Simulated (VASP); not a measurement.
Set up this calculation in VASP 6.6.1, as the native input.

| Quantity | Value |
| --- | --- |
| Task | single point |
| Functional | LDA |
| Potentials or basis | VASP PAW LDA potentials, release 64 (Tl_d, Pd) |
| Cutoff | 400 eV |
| k mesh | 2 × 2 × 2 |
| Occupations | fermi-dirac, width 0.17 eV |
| Spin | no spin polarisation |
| Dipole correction | no |
| Further INCAR settings | ALGO = Normal; EDIFF = 1e-06; NBANDS = 84 |

The structure of Tl2Pd lies in POSCAR:

```
Tl2Pd
1.0
    6.8220520000      0.0000000000      0.0000000000
    0.0000000000      6.8220520000      0.0000000000
    0.0000000000      0.0000000000      5.8422460000
Tl Pd
8 4
Direct
    0.1800484664      0.5414646502      0.1514999540
    0.3047177008      0.7802051348     -0.4310670930
    0.2042200792      1.2447281258      0.5366258114
    0.2957467929      0.1447804854     -0.0059908467
    0.6670133854      0.0551886734      0.6807484656
    0.8411985133      0.5538069777      0.6416710286
    0.8238430314      0.1992802166      0.1243186268
    0.6891621465      0.7030142837      0.0934914415
   -0.0283052665     -0.1332003919      0.3761909375
   -0.0026091856     -0.1383161547      0.8615693348
    0.4888851624      0.4536904732      0.8104075042
    0.5306174740      0.3905276594      0.3526212351
```

These files were run (other wordings do the same):

INCAR

```
SYSTEM = Tl2Pd
PREC = Accurate ; ENCUT = 400
EDIFF = 1E-6 ; ISMEAR = -1
SIGMA = 0.17 ; LREAL = .FALSE.
LASPH = .TRUE. ; NELM = 120
ALGO = Normal ; ISIF = 2
LWAVE = .FALSE. ; LCHARG = .TRUE.
GGA = CA ; LELF = .TRUE.
LVHAR = .TRUE. ; NBANDS = 84
GGA_COMPAT = .FALSE.
```

KPOINTS

```
Automatic mesh
0
G
  2 2 2
  0 0 0
```

Potentials or basis: VASP PAW LDA potentials, release 64 (Tl_d, Pd).

The run is started by

```sh
$ cat potpaw_LDA.64/Tl_d/POTCAR potpaw_LDA.64/Pd/POTCAR > POTCAR
$ mpirun -np 1 vasp_std > vasp.out
```

It gave:

```yaml
Pressure: 0.0 GPa
Largest_force: 1.717 eV/Å
Band_gap_on_the_k_mesh: zero (bands 72 and 73 overlap by 0.94 eV)
```

Caveat: the k points lie up to 0.54 Å⁻¹ apart, too coarse for converged energies and pressures of a metal; the atoms stand as in a frame of molecular dynamics; spin-orbit coupling is left out, which moves the levels of the heavy elements; forces of over 1 eV/Å act on the atoms, so gaps and moduli don't describe the material at rest.

Wall time 3.2 min on 1 thread of Intel Xeon 8481C (shared host), peak memory 0.27 GiB.
